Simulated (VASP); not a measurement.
Runs of VASP 6.6.1 on MgSe. The structure is that of space group F-43m (No. 216), or close to it. The cells are those of the table. 

```tsv
level	cell	k mesh	cutoff (eV)	smearing	gap on the mesh (eV)	pressure (GPa)
r2SCAN	a = 4.205 Å, angles 60.0°, 2 atoms	8 × 8 × 8	660	gaussian 0.01 eV	3.32	(a)
PBE	a = 4.331 Å, angles 60.0°, 2 atoms	4 × 4 × 4	600	gaussian 0.01 eV	2.26	-2.5
PBE	a = 4.331 Å, angles 60.0°, 2 atoms	8 × 8 × 8	600	fermi-dirac 0.02 eV	2.27	-2.6
PBE	a = 4.205 Å, angles 60.0°, 2 atoms	8 × 8 × 8	600	fermi-dirac 0.02 eV	2.64	1.1
PBE	a = 4.226 Å, angles 60.0°, 2 atoms	4 × 4 × 4	600	gaussian 0.01 eV	2.57	(c)
r2SCAN	a = 4.226 Å, angles 60.0°, 2 atoms	8 × 8 × 8	660	gaussian 0.01 eV	3.25	-0.9
PBE	a = 4.226 Å, angles 60.0°, 2 atoms	8 × 8 × 8	600	fermi-dirac 0.02 eV	2.57	(b)
PBE	a = 4.205 Å, angles 60.0°, 2 atoms	4 × 4 × 4	600	gaussian 0.01 eV	2.63	1.2
PBE	a = 4.205, b = 4.205, c = 4.184 Å, angles 60.2, 60.2, 60.3°, 2 atoms	4 × 4 × 4	600	gaussian 0.01 eV	2.60	1.2
r2SCAN	a = 4.331 Å, angles 60.0°, 2 atoms	8 × 8 × 8	660	gaussian 0.01 eV	2.92	-3.9
```

Alike in all rows: task single point; potentials or basis VASP PAW PBE potentials, release 64 (Mg, Se); no spin polarisation.

Problem. Estimate the missing entries.

Solution. (a) -0.2; (b) 0.4; (c) 0.5.

Caveats: some runs use coarse meshes; the PAW data sets were made with another functional, which shifts forces and pressure a little (some runs).

A k mesh can miss the band edges, and the runs leave out spin-orbit coupling on Se.

Wall time of the runs with 2 atoms in the input: PBE single point (7 runs), 7.2 to 18 s each; r2SCAN single point (3 runs), 50 to 73 s each. They ran on one MPI rank of Intel Xeon Platinum 8375C (Ice Lake). Launch command: `mpirun -np 1 vasp_std > vasp.out`. This isn't a like-for-like benchmark. The hosts were shared, so the times are rough.
